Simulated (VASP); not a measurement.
Wanted: the native input for a VASP 6.6.1 run.

```yaml
Task: single point
Functional: PBE
Potentials_or_basis: VASP PAW PBE potentials, release 64 (Ba_sv, Ti_sv, O_h)
Cutoff: 1340 eV
k_mesh: 8 × 8 × 8
Occupations: gaussian, width 0.05 eV
Spin: no spin polarisation
Dipole_correction: no
Further_INCAR_settings: ALGO = Normal; EDIFF = 1e-06; NBANDS = 28
```

The structure of BaTiO3 lies in POSCAR:

```
BaTiO3
1.0
    4.0192501416      0.0000000000      0.0000000000
    0.0000000000      4.0192501416      0.0000000000
    0.0000000000      0.0000000000      4.2302607740
Ba Ti O
1 1 3
Direct
    0.5000000000      0.5000000000      0.5000000000
    0.0000000000      0.0000000000      0.0000000000
    0.5000000000      0.0000000000      0.0000000000
    0.0000000000      0.5000000000      0.0000000000
    0.0000000000      0.0000000000      0.5000000000
```

This cell differs from its parent crystal: strain +0.0525 x Voigt [0, 0, 1, 0, 0, 0].

These files were run (other wordings do the same):

INCAR

```
ALGO = Normal
EDIFF = 1E-6
ENCUT = 1340
GGA = PE
GGA_COMPAT = F
ISIF = 2
ISMEAR = 0
LASPH = T
LCHARG = F
LREAL = F
LWAVE = F
NBANDS = 28
NELM = 120
PREC = Accurate
SIGMA = 0.05
```

KPOINTS

```
k-points
0
Gamma
  8 8 8
```

Potentials or basis: VASP PAW PBE potentials, release 64 (Ba_sv, Ti_sv, O_h).

Launch:

```bash
$ cat potpaw_PBE.64/Ba_sv/POTCAR potpaw_PBE.64/Ti_sv/POTCAR potpaw_PBE.64/O_h/POTCAR > POTCAR
$ mpirun -np 1 vasp_std > vasp.out
```

It gave:

| Item | Value |
| --- | --- |
| Pressure | -5.7 GPa |
| Band gap on the k mesh | 1.54 eV (least direct gap 1.77 eV) |

Caveat: the cell differs from its parent crystal (strain +0.0525 x Voigt [0, 0, 1, 0, 0, 0]); the stress differs along the axes, from -10 to -3 GPa; spin-orbit coupling is left out, which moves the levels of the heavy elements.

Run time: 12 min on 1 thread of Intel(R) Xeon(R) Platinum 8259CL CPU @ 2.50GHz (Skylake/Cascade Lake), with other jobs on the host, peak memory 0.76 GiB.
